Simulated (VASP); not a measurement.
# SiO2 (P3_121) in VASP: single point with r2SCAN

Aim: the single point of SiO2 with r2SCAN.

Everything below comes from runs of VASP 6.6.1. Logs are shortened: lines on timing, memory, paths and dates and some standing lists are left out, and cuts for length are marked.

## Step 1: The cell of the first run

Symmetry: P3_121, No. 152, trigonal system. The conventional cell has a = 4.925 Å, b = 4.925 Å, c = 5.417 Å, α = 90.00°, β = 90.00°, γ = 120.00°. Si (site symmetry 2) has 4 O at 1.61 to 1.62 Å within 2.1 Å. O (site symmetry 1) has 2 Si at 1.61 to 1.62 Å within 2.1 Å.

## Step 2: Single point, r2SCAN

Input file POSCAR:

```
SiO2
1.0
    4.9249681577      0.0000000000      0.0000000000
   -2.4624840789      4.2651475374      0.0000000000
    0.0000000000      0.0000000000      5.4174694578
Si O
3 6
Direct
    0.4693467179      0.0000000000      0.3333333333
    0.0000000000      0.4693467179      0.6666666667
    0.5306532821      0.5306532821      0.0000000000
    0.4133944937      0.2683999181      0.2149332859
    0.7316000819      0.1449945756      0.5482666192
    0.8550054244      0.5866055063      0.8815999525
    0.2683999181      0.4133944937      0.7850667141
    0.1449945756      0.7316000819      0.4517333808
    0.5866055063      0.8550054244      0.1184000475
```

Input file INCAR.step1:

```
  PREC = Accurate
  ENCUT = 520
  ISMEAR = 0
  SIGMA = 0.02
  LREAL = False
  LASPH = True
  NELM = 100
  NBANDS = 34
  GGA = PE
  ALGO = Normal
  EDIFF = 1E-4
  LWAVE = True
  LCHARG = False
```

Input file INCAR.step2:

```
  PREC = Accurate
  ENCUT = 520
  EDIFF = 1E-7
  ISMEAR = 0
  SIGMA = 0.02
  LREAL = False
  LASPH = True
  NELM = 100
  ALGO = Normal
  ISIF = 2
  LWAVE = False
  LCHARG = True
  METAGGA = R2SCAN
  LMIXTAU = True
  LELF = True
  LVHAR = True
  NBANDS = 34
  ISTART = 1
```

Input file KPOINTS:

```
regular mesh
0
Gamma
  6 6 4
```

Potentials or basis: VASP PAW PBE potentials, release 64 (Si, O).

On the command line:

```console
$ cat potpaw_PBE.64/Si/POTCAR potpaw_PBE.64/O/POTCAR > POTCAR
$ cp INCAR.step1 INCAR
$ mpirun -np 1 vasp_std > vasp.out
$ cp INCAR.step2 INCAR
$ mpirun -np 1 vasp_std > vasp.out
```

OUTCAR:

```text
PREC = Accurate
   ENCUT = 520
   EDIFF = 1E-7
   ISMEAR = 0
   LREAL = False
   LASPH = True
   NELM = 100
   ISIF = 2
   METAGGA = R2SCAN
   ISTART = 1

 ion  position               nearest neighbor table
   1  0.469  0.000  0.333-   4 1.61   8 1.61   9 1.62   5 1.62   3 3.06   3 3.06   2 3.06   2 3.06

   2  0.000  0.469  0.667-   7 1.61   5 1.61   6 1.62   8 1.62   3 3.06   3 3.06   1 3.06   1 3.06

   3  0.531  0.531  0.000-   6 1.61   9 1.61   7 1.62   4 1.62   2 3.06   2 3.06   1 3.06   1 3.06

   4  0.413  0.268  0.215-   1 1.61   3 1.62
   5  0.732  0.145  0.548-   2 1.61   1 1.62
   6  0.855  0.587  0.882-   3 1.61   2 1.62
   7  0.268  0.413  0.785-   2 1.61   3 1.62
   8  0.145  0.732  0.452-   1 1.61   2 1.62
   9  0.587  0.855  0.118-   3 1.61   1 1.62

  LATTYP: Found a hexagonal cell.
 ALAT       =     4.9249681577
 C/A-ratio  =     1.1000009105

  Lattice vectors:

 A1 = (   4.9249681577,   0.0000000000,   0.0000000000)
 A2 = (  -2.4624840789,   4.2651475374,   0.0000000000)
 A3 = (   0.0000000000,   0.0000000000,   5.4174694578)

Analysis of symmetry for initial positions (statically):
=====================================================================
 Subroutine PRICEL returns:
 Original cell was already a primitive cell.

 Routine SETGRP: Setting up the symmetry group for a
 hexagonal supercell.

 Subroutine GETGRP returns: Found  6 space group operations
 (whereof  2 operations were pure point group operations)
 out of a pool of 24 trial point group operations.

The static configuration has the point symmetry C_2 .
 The point group associated with its full space group is D_3 .

Analysis of symmetry for dynamics (positions and initial velocities):
=====================================================================
 Subroutine PRICEL returns:
 Original cell was already a primitive cell.

 Routine SETGRP: Setting up the symmetry group for a
 hexagonal supercell.

 Subroutine GETGRP returns: Found  6 space group operations
 (whereof  2 operations were pure point group operations)
 out of a pool of 24 trial point group operations.

The dynamic configuration has the point symmetry C_2 .
 The point group associated with its full space group is D_3 .

 Subroutine INISYM returns: Found  6 space group operations
 (whereof  2 operations are pure point group operations),
 and found     1 'primitive' translations

----------------------------------------------------------------------------------------

                                     Primitive cell

  volume of cell :     113.7978

  direct lattice vectors                    reciprocal lattice vectors
     4.924968158  0.000000000  0.000000000     0.203046998  0.117229239  0.000000000
    -2.462484079  4.265147537  0.000000000     0.000000000  0.234458478  0.000000000
     0.000000000  0.000000000  5.417469458     0.000000000  0.000000000  0.184588027

  length of vectors
     4.924968158  4.924968158  5.417469458     0.234458478  0.234458478  0.184588027

  position of ions in fractional coordinates (direct lattice)
     0.469346718  0.000000000  0.333333333
     0.000000000  0.469346718  0.666666667
     0.530653282  0.530653282  0.000000000
     0.413394494  0.268399918  0.214933286
     0.731600082  0.144994576  0.548266619
     0.855005424  0.586605506  0.881599952
     0.268399918  0.413394494  0.785066714
     0.144994576  0.731600082  0.451733381
     0.586605506  0.855005424  0.118400048

  ion indices of the primitive-cell ions
   primitive index   ion index
                 1           1
                 2           2
                 3           3
                 4           4
                 5           5
                 6           6
                 7           7
                 8           8
                 9           9

----------------------------------------------------------------------------------------

 KPOINTS: regular mesh

Automatic generation of k-mesh.
 Grid dimensions read from file:
 generate k-points for:    6    6    4

 Generating k-lattice:

  Cartesian coordinates                     Fractional coordinates (reciprocal lattice)
     0.033841166  0.019538206  0.000000000     0.166666667  0.000000000  0.000000000
     0.000000000  0.039076413  0.000000000     0.000000000  0.166666667  0.000000000
     0.000000000  0.000000000  0.046147007     0.000000000  0.000000000  0.250000000

  Length of vectors
     0.039076413  0.039076413  0.046147007

  Shift w.r.t. Gamma in fractional coordinates (k-lattice)
     0.000000000  0.000000000  0.000000000

 Subroutine IBZKPT returns following result:
 ===========================================

 Found     24 irreducible k-points:

 Following reciprocal coordinates:
            Coordinates               Weight
  0.000000  0.000000  0.000000      1.000000
  0.166667 -0.000000  0.000000      6.000000
  0.333333 -0.000000  0.000000      6.000000
  0.500000 -0.000000  0.000000      3.000000
  0.166667  0.166667  0.000000      6.000000
  0.333333  0.166667  0.000000     12.000000
[... 16 lines left out ...]
  0.333333  0.166667  0.500000     12.000000
  0.333333  0.333333  0.500000      2.000000
   k-points           NKPTS =     24   k-points in BZ     NKDIM =     24   number of bands    NBANDS=     34
   number of dos      NEDOS =    301   number of ions     NIONS =      9
   total plane-waves  NPLWV =  64000
   dimension x,y,z NGX =    40 NGY =   40 NGZ =   40
   dimension x,y,z NGXF=    80 NGYF=   80 NGZF=   80
   ions per type =               3   6
   NGX,Y,Z   is equivalent  to a cutoff of  13.50, 13.50, 12.27 a.u.
   NGXF,Y,Z  is equivalent  to a cutoff of  27.00, 27.00, 24.55 a.u.
 SYSTEM =  unknown system
   PREC   = accura    normal or accurate (medium, high low for compatibility)
   ISTART =      1    job   : 0-new  1-cont  2-samecut
   ICHARG =      0    charge: 1-file 2-atom 10-const
   ISPIN  =      1    spin polarized calculation?
   LNONCOLLINEAR =      F non collinear calculations
   LSORBIT =      F    spin-orbit coupling
   LASPH  =      T    aspherical Exc in radial PAW
   ENCUT  =  520.0 eV  38.22 Ry    6.18 a.u.   9.16  9.16 10.07*2*pi/ulx,y,z
   NELM   =    100;   NELMIN=  2; NELMDL=  0     # of ELM steps
   EDIFF  = 0.1E-06   stopping-criterion for ELM
   LREAL  =      F    real-space projection
   EDIFFG = 0.1E-05   stopping-criterion for IOM
   NSW    =      0    number of steps for IOM
   IBRION =     -1    ionic relax: 0-MD 1-quasi-New 2-CG
   NFREE  =      0    steps in history (QN), initial steepest desc. (CG)
   ISIF   =      2    stress and relaxation
   ISYM   =      2    0-nonsym 1-usesym 2-fastsym
   POTIM  = 0.5000    time-step for ionic-motion
   TEBEG  =    0.0;   TEEND  =   0.0 temperature during run
   PSTRESS=    0.0 pullay stress
   NELECT =      48.0000    total number of electrons
   NUPDOWN=      -1.0000    fix difference up-down
   EMIN   =  10.00;   EMAX   =-10.00  energy-range for DOS
   EFERMI =   0.00;   METHOD = LEGACY
   ISMEAR =     0;   SIGMA  =   0.02  broadening in eV -4-tet -1-fermi 0-gaus
   EFERMI_NEDOS =   21; number of points for ismear=-14 and -15
   IALGO  =     38    algorithm
   IMIX   =      4    mixing-type and parameters
     AMIX     =   0.40;   BMIX     =  1.00
     AMIX_MAG =   1.60;   BMIX_MAG =  1.00
  volume/ion in A,a.u.               =      12.64        85.33
  Fermi-wavevector in a.u.,A,eV,Ry     =   1.227752  2.320115 20.509076  1.507375
  Thomas-Fermi vector in A             =   2.362703
   LORBIT       =      0    0 simple, 1 ext, 2 COOP (PROOUT), +10 PAW based schemes
   METAGGA = R2SCAN    functional components
   LHFCALC =     F    Hartree Fock is set to
   AEXX    =    0.0000 exact exchange contribution
   IVDW    =     0    specifies the selected vdW correction
   LEPSILON=     F    determine dielectric tensor
   LRPA    =     F    only Hartree local field effects (RPA)
 non-spin polarized calculation
 Gauss-broadening in eV      SIGMA  =   0.02
  energy-cutoff  :      520.00
  volume of cell :      113.80
 maximum number of plane-waves:      3084
 NGX is ok and might be reduce to    40
   NGX = 19   NGY = 19   NGZ = 21

 number of electron      48.0000001 magnetization

 Free energy of the ion-electron system (eV)
  ---------------------------------------------------
  ext. energy  EPLUGINS =         0.00000000
  ---------------------------------------------------
  free energy    TOTEN  =       -89.43018781 eV

  energy without entropy =      -89.43018781  energy(sigma->0) =      -89.43018781

 E-fermi :   0.6826     XC(G=0):  -9.6898

 val. band max:        0.5920254846   @ k =   0.3333   0.3333   0.0000
 cond. band min:       7.1856452649   @ k =   0.0000   0.0000   0.0000
 fundamental gap:      6.5936197803
 Fermi energy:         0.6826185472

 k-point     1 :       0.0000    0.0000    0.0000
  band No.  band energies     occupation
      1     -19.7960      2.00000
      2     -18.2939      2.00000
      3     -18.2939      2.00000
      4     -17.6756      2.00000
      5     -17.6449      2.00000
      6     -17.6449      2.00000
[... 26 lines left out ...]
     33      14.1837      0.00000
     34      14.1838      0.00000

 k-point     2 :       0.1667   -0.0000    0.0000
  band No.  band energies     occupation
      1     -19.7150      2.00000
      2     -18.3831      2.00000
      3     -18.2824      2.00000
      4     -17.7004      2.00000
      5     -17.6610      2.00000
      6     -17.6475      2.00000
[... 26 lines left out ...]
     33      13.9528      0.00000
     34      14.0761      0.00000

 k-point     3 :       0.3333   -0.0000    0.0000
  band No.  band energies     occupation
      1     -19.4979      2.00000
      2     -18.6320      2.00000
      3     -18.2579      2.00000
      4     -17.7285      2.00000
      5     -17.6877      2.00000
      6     -17.6639      2.00000
[... 26 lines left out ...]
     33      13.8632      0.00000
     34      14.0741      0.00000

 k-point     4 :       0.5000   -0.0000    0.0000
  band No.  band energies     occupation
      1     -19.3105      2.00000
      2     -18.8405      2.00000
      3     -18.2447      2.00000
      4     -17.7361      2.00000
      5     -17.6993      2.00000
      6     -17.6749      2.00000
[... 26 lines left out ...]
     33      13.4851      0.00000
     34      14.1495      0.00000

 k-point     5 :       0.1667    0.1667    0.0000
  band No.  band energies     occupation
      1     -19.5635      2.00000
      2     -18.5513      2.00000
      3     -18.2714      2.00000
      4     -17.7222      2.00000
      5     -17.6844      2.00000
      6     -17.6554      2.00000
[... 621 lines left out ...]
 k-point    22 :       0.1667    0.1667    0.5000
  band No.  band energies     occupation
      1     -19.2762      2.00000
      2     -19.0934      2.00000
      3     -18.0184      2.00000
      4     -17.7263      2.00000
      5     -17.6763      2.00000
      6     -17.6613      2.00000
[... 26 lines left out ...]
     33      13.3518      0.00000
     34      13.6479      0.00000

 k-point    23 :       0.3333    0.1667    0.5000
  band No.  band energies     occupation
      1     -19.2367      2.00000
      2     -18.8353      2.00000
      3     -18.3361      2.00000
      4     -17.7533      2.00000
      5     -17.6895      2.00000
      6     -17.6803      2.00000
[... 26 lines left out ...]
     33      12.8804      0.00000
     34      13.4036      0.00000

 k-point    24 :       0.3333    0.3333    0.5000
  band No.  band energies     occupation
      1     -19.2167      2.00000
      2     -18.5934      2.00000
      3     -18.5934      2.00000
      4     -17.7607      2.00000
      5     -17.6969      2.00000
      6     -17.6969      2.00000
[... 26 lines left out ...]
     33      13.2374      0.00000
     34      13.2404      0.00000

------------------------ aborting loop because EDIFF is reached ----------------------------------------

  FORCE on cell =-STRESS in cart. coord.  units (eV):
  Direction    XX          YY          ZZ          XY          YZ          ZX
  --------------------------------------------------------------------------------------
  -------------------------------------------------------------------------------------
  Total        0.1189442      0.1189442      0.1844432     -0.0000000      0.0000000     -0.0000000
  in kB        1.6746341      1.6746341      2.5968045     -0.0000000      0.0000000     -0.0000000
  external PRESSURE =       1.9820242 kB  Pullay stress =       0.0000000 kB

 VOLUME and BASIS-vectors are now :
 -----------------------------------------------------------------------------
  energy-cutoff  :      520.00
  volume of cell :      113.80
      direct lattice vectors                 reciprocal lattice vectors
     4.924968158  0.000000000  0.000000000     0.203046998  0.117229239  0.000000000
    -2.462484079  4.265147537  0.000000000     0.000000000  0.234458478  0.000000000
     0.000000000  0.000000000  5.417469458     0.000000000  0.000000000  0.184588027

 POSITION                                       TOTAL-FORCE (eV/Angst)
 -----------------------------------------------------------------------------------
      2.31152      0.00000      1.80582        -0.019023     -0.000000      0.000000
     -1.15576      2.00183      3.61165         0.009511     -0.016474      0.000000
      1.30673      2.26331      0.00000         0.009511      0.016474      0.000000
      1.37502      1.14477      1.16439        -0.001643      0.003868      0.002624
      3.24606      0.61842      2.97022        -0.002528     -0.003357      0.002624
      2.76637      2.50196      4.77604         0.004171     -0.000511      0.002624
      0.30388      1.76319      4.25307         0.004171      0.000511     -0.002624
     -1.08746      3.12038      2.44725        -0.001643     -0.003868     -0.002624
      0.78358      3.64672      0.64143        -0.002528      0.003357     -0.002624
 -----------------------------------------------------------------------------------
    total drift:                               -0.000029     -0.000052      0.000000

  FREE ENERGIE OF THE ION-ELECTRON SYSTEM (eV)
  ---------------------------------------------------
  free  energy   TOTEN  =       -89.4301878087 eV

  energy  without entropy=      -89.4301878087  energy(sigma->0) =      -89.43018781
```

Wall time 7.1 min (1 thread of Intel Xeon Platinum 8375C at 2.90GHz (Ice Lake), shared host); peak memory 0.28 GiB.

What came out:

```yaml
Free_energy: -89.4302 eV
Pressure: 0.2 GPa
Largest_force: 0.019 eV/Å
Band_gap_on_the_k_mesh: 6.59 eV (least direct gap 6.90 eV)
```

Forces on the atoms (eV/Å):
```
Si  -0.019  0.000  0.000
Si   0.010 -0.016  0.000
Si   0.010  0.016  0.000
O   -0.002  0.004  0.003
O   -0.003 -0.003  0.003
O    0.004 -0.001  0.003
O    0.004  0.001 -0.003
O   -0.002 -0.004 -0.003
O   -0.003  0.003 -0.003
```

Caveat: the PAW data sets were made with another functional, which shifts forces and pressure a little. A k mesh can miss the band edges.
